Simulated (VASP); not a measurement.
TiSi2: single point with PBEsol

Crystal: TiSi2.

```
Ti Si
1.0
     1.75847   -6.67380    0.00000
     1.75847    6.67380    0.00000
     0.00000    0.00000    3.55551
Ti Si
2 4
Direct
  0.89752 0.10248 0.75000
  0.10248 0.89752 0.25000
  0.56000 0.44000 0.75000
  0.44000 0.56000 0.25000
  0.24972 0.75028 0.75000
  0.75028 0.24972 0.25000
```

```
Program             : VASP 6.6.1
Task                : single point
Functional          : PBEsol
Potentials or basis : VASP PAW PBE potentials, release 64 (Ti_sv, Si)
Cutoff              : 520 eV
k mesh              : 10 × 10 × 10
Occupations         : gaussian, width 0.1 eV
Spin                : no spin polarisation
```

| Property | Result |
| --- | --- |
| Pressure | 0.1 GPa |
| Band gap on the k mesh | zero (bands 20 and 21 overlap by 1.01 eV) |

Levels at points of the mesh, in eV from the Fermi level:
| k point | band 18 | band 19 | band 20 | band 21 | band 22 | band 23 |
| --- | --- | --- | --- | --- | --- | --- |
| (0.00, 0.00, 0.00) | -2.04 | -2.01 | 0.45 | 0.82 | 0.83 | 0.90 |
| (0.50, 0.00, 0.00) | -1.36 | -0.66 | -0.58 | -0.57 | 1.23 | 1.52 |
| (0.50, 0.50, 0.00) | -1.90 | -1.18 | 0.36 | 0.65 | 0.69 | 0.93 |
| (0.00, 0.00, 0.50) | -1.66 | -0.03 | -0.03 | 1.02 | 1.02 | 1.54 |
| (0.50, 0.00, 0.50) | -3.16 | -2.50 | -2.50 | 1.78 | 1.78 | 1.91 |
| (0.50, 0.50, 0.50) | -2.11 | -0.89 | -0.89 | 0.55 | 0.55 | 1.68 |

Run time: 13 min on 1 thread of AMD EPYC 7R13 Processor (Zen 3), with other jobs on the host, peak memory 0.5 GiB.

Caveat: the PAW data sets were made with another functional, which shifts forces and pressure a little.
